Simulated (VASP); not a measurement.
# GaP (F-43m) in VASP: single point with PBE

Aim: the single point of GaP with PBE.

Everything below comes from runs of VASP 6.6.1. Logs are shortened: lines on timing, memory, paths and dates and some standing lists are left out, and cuts for length are marked.

## 1. The cell of the first run

Symmetry: F-43m, No. 216, cubic system. Conventional cell: a = 5.376 Å, b = 5.376 Å, c = 5.376 Å, α = 90.00°, β = 90.00°, γ = 90.00°. Ga (site symmetry -43m) has 4 P at 2.33 Å within 3.1 Å. Within 3.1 Å of P (site symmetry -43m) lie 4 Ga at 2.33 Å.

## 2. Single point, PBE (19.43 Å³/atom)

INCAR

```
ALGO     = Normal         # electronic algorithm
EDIFF    = 1E-6           # SCF threshold, eV
ENCUT    = 500            # plane-wave cutoff, eV
GGA      = PE             # functional
GGA_COMPAT= F            
ISIF     = 2              # what is computed and relaxed
ISMEAR   = 0              # smearing method
LASPH    = T              # aspherical terms in the spheres
LCHARG   = F              # write CHGCAR
LREAL    = F              # projectors in reciprocal space
LWAVE    = F              # write WAVECAR
NBANDS   = 16             # bands
NELM     = 120            # most SCF steps
PREC     = Accurate       # precision mode
SIGMA    = 0.01           # smearing width, eV
```

KPOINTS

```
k-points
0
Gamma
  10 10 10
```

POSCAR

```
GaP
1.0
    0.0000000000      2.6881711610      2.6881711610
    2.6881711610      0.0000000000      2.6881711610
    2.6881711610      2.6881711610      0.0000000000
Ga P
1 1
Direct
    0.0000000000      0.0000000000      0.0000000000
    0.2500000000      0.2500000000      0.2500000000
```

Potentials or basis: VASP PAW PBE potentials, release 64 (Ga_d, P).

The run is started by

```
$ cat potpaw_PBE.64/Ga_d/POTCAR potpaw_PBE.64/P/POTCAR > POTCAR
$ mpirun -np 1 vasp_std > vasp.out
```

OUTCAR:

```text
EDIFF = 1E-6
   ENCUT = 500
   GGA = PE
   ISIF = 2
   ISMEAR = 0
   LASPH = T
   LREAL = F
   NELM = 120
   PREC = Accurate

 ion  position               nearest neighbor table
   1  0.000  0.000  0.000-   2 2.33   2 2.33   2 2.33   2 2.33
   2  0.250  0.250  0.250-   1 2.33   1 2.33   1 2.33   1 2.33

  LATTYP: Found a face centered cubic cell.
 ALAT       =     5.3763423220

  Lattice vectors:

 A1 = (   0.0000000000,   2.6881711610,   2.6881711610)
 A2 = (   2.6881711610,   0.0000000000,   2.6881711610)
 A3 = (   2.6881711610,   2.6881711610,   0.0000000000)

Analysis of symmetry for initial positions (statically):
=====================================================================
 Subroutine PRICEL returns:
 Original cell was already a primitive cell.

 Routine SETGRP: Setting up the symmetry group for a
 face centered cubic supercell.

 Subroutine GETGRP returns: Found 24 space group operations
 (whereof 24 operations were pure point group operations)
 out of a pool of 48 trial point group operations.

The static configuration has the point symmetry T_d .

Analysis of symmetry for dynamics (positions and initial velocities):
=====================================================================
 Subroutine PRICEL returns:
 Original cell was already a primitive cell.

 Routine SETGRP: Setting up the symmetry group for a
 face centered cubic supercell.

 Subroutine GETGRP returns: Found 24 space group operations
 (whereof 24 operations were pure point group operations)
 out of a pool of 48 trial point group operations.

The dynamic configuration has the point symmetry T_d .

 Subroutine INISYM returns: Found 24 space group operations
 (whereof 24 operations are pure point group operations),
 and found     1 'primitive' translations

----------------------------------------------------------------------------------------

                                     Primitive cell

  volume of cell :      38.8509

  direct lattice vectors                    reciprocal lattice vectors
     0.000000000  2.688171161  2.688171161    -0.186000061  0.186000061  0.186000061
     2.688171161  0.000000000  2.688171161     0.186000061 -0.186000061  0.186000061
     2.688171161  2.688171161  0.000000000     0.186000061  0.186000061 -0.186000061

  length of vectors
     3.801648114  3.801648114  3.801648114     0.322161556  0.322161556  0.322161556

  position of ions in fractional coordinates (direct lattice)
     0.000000000  0.000000000  0.000000000
     0.250000000  0.250000000  0.250000000

  ion indices of the primitive-cell ions
   primitive index   ion index
                 1           1
                 2           2

----------------------------------------------------------------------------------------

 KPOINTS: k-points

Automatic generation of k-mesh.
 Grid dimensions read from file:
 generate k-points for:   10   10   10

 Generating k-lattice:

  Cartesian coordinates                     Fractional coordinates (reciprocal lattice)
    -0.018600006  0.018600006  0.018600006     0.100000000  0.000000000  0.000000000
     0.018600006 -0.018600006  0.018600006     0.000000000  0.100000000  0.000000000
     0.018600006  0.018600006 -0.018600006     0.000000000  0.000000000  0.100000000

  Length of vectors
     0.032216156  0.032216156  0.032216156

  Shift w.r.t. Gamma in fractional coordinates (k-lattice)
     0.000000000  0.000000000  0.000000000

 Subroutine IBZKPT returns following result:
 ===========================================

 Found     47 irreducible k-points:

 Following reciprocal coordinates:
            Coordinates               Weight
  0.000000  0.000000  0.000000      1.000000
  0.100000  0.000000  0.000000      8.000000
  0.200000  0.000000  0.000000      8.000000
  0.300000  0.000000  0.000000      8.000000
  0.400000  0.000000  0.000000      8.000000
  0.500000  0.000000  0.000000      4.000000
[... 16 lines left out ...]
  0.300000  0.300000  0.000000      6.000000
  0.400000  0.300000  0.000000     24.000000
 [... further k-points ...]
   k-points           NKPTS =     47   k-points in BZ     NKDIM =     47   number of bands    NBANDS=     16
   number of dos      NEDOS =    301   number of ions     NIONS =      2
   total plane-waves  NPLWV =  21952
   dimension x,y,z NGX =    28 NGY =   28 NGZ =   28
   dimension x,y,z NGXF=    56 NGYF=   56 NGZF=   56
   ions per type =               1   1
   NGX,Y,Z   is equivalent  to a cutoff of  12.24, 12.24, 12.24 a.u.
   NGXF,Y,Z  is equivalent  to a cutoff of  24.49, 24.49, 24.49 a.u.
 SYSTEM =  unknown system
   PREC   = accura    normal or accurate (medium, high low for compatibility)
   ISTART =      0    job   : 0-new  1-cont  2-samecut
   ICHARG =      2    charge: 1-file 2-atom 10-const
   ISPIN  =      1    spin polarized calculation?
   LNONCOLLINEAR =      F non collinear calculations
   LSORBIT =      F    spin-orbit coupling
   LASPH  =      T    aspherical Exc in radial PAW
   ENCUT  =  500.0 eV  36.75 Ry    6.06 a.u.   6.93  6.93  6.93*2*pi/ulx,y,z
   NELM   =    120;   NELMIN=  2; NELMDL= -5     # of ELM steps
   EDIFF  = 0.1E-05   stopping-criterion for ELM
   LREAL  =      F    real-space projection
   EDIFFG = 0.1E-04   stopping-criterion for IOM
   NSW    =      0    number of steps for IOM
   IBRION =     -1    ionic relax: 0-MD 1-quasi-New 2-CG
   NFREE  =      0    steps in history (QN), initial steepest desc. (CG)
   ISIF   =      2    stress and relaxation
   ISYM   =      2    0-nonsym 1-usesym 2-fastsym
   POTIM  = 0.5000    time-step for ionic-motion
   TEBEG  =    0.0;   TEEND  =   0.0 temperature during run
   PSTRESS=    0.0 pullay stress
   NELECT =      18.0000    total number of electrons
   NUPDOWN=      -1.0000    fix difference up-down
   EMIN   =  10.00;   EMAX   =-10.00  energy-range for DOS
   EFERMI =   0.00;   METHOD = LEGACY
   ISMEAR =     0;   SIGMA  =   0.01  broadening in eV -4-tet -1-fermi 0-gaus
   EFERMI_NEDOS =   21; number of points for ismear=-14 and -15
   IALGO  =     38    algorithm
   IMIX   =      4    mixing-type and parameters
     AMIX     =   0.40;   BMIX     =  1.00
     AMIX_MAG =   1.60;   BMIX_MAG =  1.00
  volume/ion in A,a.u.               =      19.43       131.09
  Fermi-wavevector in a.u.,A,eV,Ry     =   1.266773  2.393854 21.833452  1.604713
  Thomas-Fermi vector in A             =   2.399956
   LORBIT       =      0    0 simple, 1 ext, 2 COOP (PROOUT), +10 PAW based schemes
   GGA     = PE    functional components
   LHFCALC =     F    Hartree Fock is set to
   AEXX    =    0.0000 exact exchange contribution
   IVDW    =     0    specifies the selected vdW correction
   LEPSILON=     F    determine dielectric tensor
   LRPA    =     F    only Hartree local field effects (RPA)
 non-spin polarized calculation
 Gauss-broadening in eV      SIGMA  =   0.01
  energy-cutoff  :      500.00
  volume of cell :       38.85
 maximum number of plane-waves:       998
   NGX = 13   NGY = 13   NGZ = 13

 number of electron      17.9999992 magnetization

 Free energy of the ion-electron system (eV)
  ---------------------------------------------------
  ext. energy  EPLUGINS =         0.00000000
  ---------------------------------------------------
  free energy    TOTEN  =        -9.07339778 eV

  energy without entropy =       -9.07339778  energy(sigma->0) =       -9.07339778

 E-fermi :   5.1944     XC(G=0): -10.0221

 val. band max:        5.0804436165   @ k =   0.0000   0.0000   0.0000
 cond. band min:       6.6132195781   @ k =   0.4000   0.4000   0.0000
 fundamental gap:      1.5327759617
 Fermi energy:         5.1944323288

 k-point     1 :       0.0000    0.0000    0.0000
  band No.  band energies     occupation
      1      -9.5451      2.00000
      2      -9.5451      2.00000
      3      -9.5451      2.00000
      4      -9.4321      2.00000
      5      -9.4321      2.00000
      6      -7.7283      2.00000
[... 8 lines left out ...]
     15      14.9240      0.00000
     16      14.9240      0.00000

 k-point     2 :       0.1000    0.0000    0.0000
  band No.  band energies     occupation
      1      -9.5564      2.00000
      2      -9.5416      2.00000
      3      -9.5416      2.00000
      4      -9.4322      2.00000
      5      -9.4322      2.00000
      6      -7.5905      2.00000
[... 8 lines left out ...]
     15      14.4384      0.00000
     16      14.7034      0.00000

 k-point     3 :       0.2000    0.0000    0.0000
  band No.  band energies     occupation
      1      -9.5831      2.00000
      2      -9.5330      2.00000
      3      -9.5330      2.00000
      4      -9.4317      2.00000
      5      -9.4317      2.00000
      6      -7.1919      2.00000
[... 8 lines left out ...]
     15      14.0050      0.00000
     16      15.3305      0.00000

 k-point     4 :       0.3000    0.0000    0.0000
  band No.  band energies     occupation
      1      -9.6124      2.00000
      2      -9.5241      2.00000
      3      -9.5241      2.00000
      4      -9.4292      2.00000
      5      -9.4292      2.00000
      6      -6.5809      2.00000
[... 8 lines left out ...]
     15      14.4429      0.00000
     16      14.9357      0.00000

 k-point     5 :       0.4000    0.0000    0.0000
  band No.  band energies     occupation
      1      -9.6339      2.00000
      2      -9.5186      2.00000
      3      -9.5186      2.00000
      4      -9.4255      2.00000
      5      -9.4255      2.00000
      6      -5.8914      2.00000
[... 8 lines left out ...]
     15      15.7240      0.00000
     16      15.7240      0.00000

 k-point     6 :       0.5000    0.0000    0.0000
  band No.  band energies     occupation
      1      -9.6418      2.00000
      2      -9.5170      2.00000
      3      -9.5170      2.00000
      4      -9.4236      2.00000
      5      -9.4236      2.00000
      6      -5.5233      2.00000
[... 8 lines left out ...]
     15      16.8989      0.00000
     16      16.8989      0.00000
[... 267 lines left out ...]
 k-point    21 :      -0.3000    0.2000    0.0000
  band No.  band energies     occupation
      1      -9.6353      2.00000
      2      -9.5127      2.00000
      3      -9.5077      2.00000
      4      -9.4327      2.00000
      5      -9.4297      2.00000
      6      -5.7188      2.00000
[... 8 lines left out ...]
     15      16.2984      0.00000
     16      18.0906      0.00000

 k-point    22 :      -0.2000    0.2000    0.0000
  band No.  band energies     occupation
      1      -9.6185      2.00000
      2      -9.5182      2.00000
      3      -9.5174      2.00000
      4      -9.4363      2.00000
      5      -9.4275      2.00000
      6      -6.3737      2.00000
[... 8 lines left out ...]
     15      16.6255      0.00000
     16      17.4134      0.00000

 k-point    23 :       0.3000    0.3000    0.0000
  band No.  band energies     occupation
      1      -9.6428      2.00000
      2      -9.4971      2.00000
      3      -9.4971      2.00000
      4      -9.4582      2.00000
      5      -9.4158      2.00000
      6      -6.1899      2.00000
[... 8 lines left out ...]
     15      16.2838      0.00000
     16      19.2272      0.00000

 k-point    24 :       0.4000    0.3000    0.0000
  band No.  band energies     occupation
      1      -9.6563      2.00000
      2      -9.4906      2.00000
      3      -9.4881      2.00000
      4      -9.4613      2.00000
      5      -9.4133      2.00000
      6      -5.6377      2.00000
[... 8 lines left out ...]
     15      16.9690      0.00000
     16      19.1687      0.00000

 [... further k-points ...]
[... 5 lines left out ...]
  --------------------------------------------------------------------------------------
  -------------------------------------------------------------------------------------
  Total        1.5371292      1.5371292      1.5371292      0.0000000      0.0000000     -0.0000000
  in kB       63.3899194     63.3899194     63.3899194      0.0000000      0.0000000     -0.0000000
  external PRESSURE =      63.3899194 kB  Pullay stress =       0.0000000 kB

 VOLUME and BASIS-vectors are now :
 -----------------------------------------------------------------------------
  energy-cutoff  :      500.00
  volume of cell :       38.85
      direct lattice vectors                 reciprocal lattice vectors
     0.000000000  2.688171161  2.688171161    -0.186000061  0.186000061  0.186000061
     2.688171161  0.000000000  2.688171161     0.186000061 -0.186000061  0.186000061
     2.688171161  2.688171161  0.000000000     0.186000061  0.186000061 -0.186000061

 POSITION                                       TOTAL-FORCE (eV/Angst)
 -----------------------------------------------------------------------------------
      0.00000      0.00000      0.00000        -0.000000     -0.000000     -0.000000
      1.34409      1.34409      1.34409         0.000000      0.000000      0.000000
 -----------------------------------------------------------------------------------
    total drift:                                0.000000      0.000000      0.000000

  FREE ENERGIE OF THE ION-ELECTRON SYSTEM (eV)
  ---------------------------------------------------
  free  energy   TOTEN  =        -9.0733977765 eV

  energy  without entropy=       -9.0733977765  energy(sigma->0) =       -9.07339778
```

It took 18 s on 1 thread of Intel Xeon (Emerald Rapids), shared host; peak memory 0.17 GiB.

What came out:

- Free energy: -9.0734 eV
- Pressure: 6.3 GPa
- Band gap on the k mesh: 1.53 eV (least direct gap 2.17 eV)

Caveat: the cell stands under pressure. A k mesh can miss the band edges.
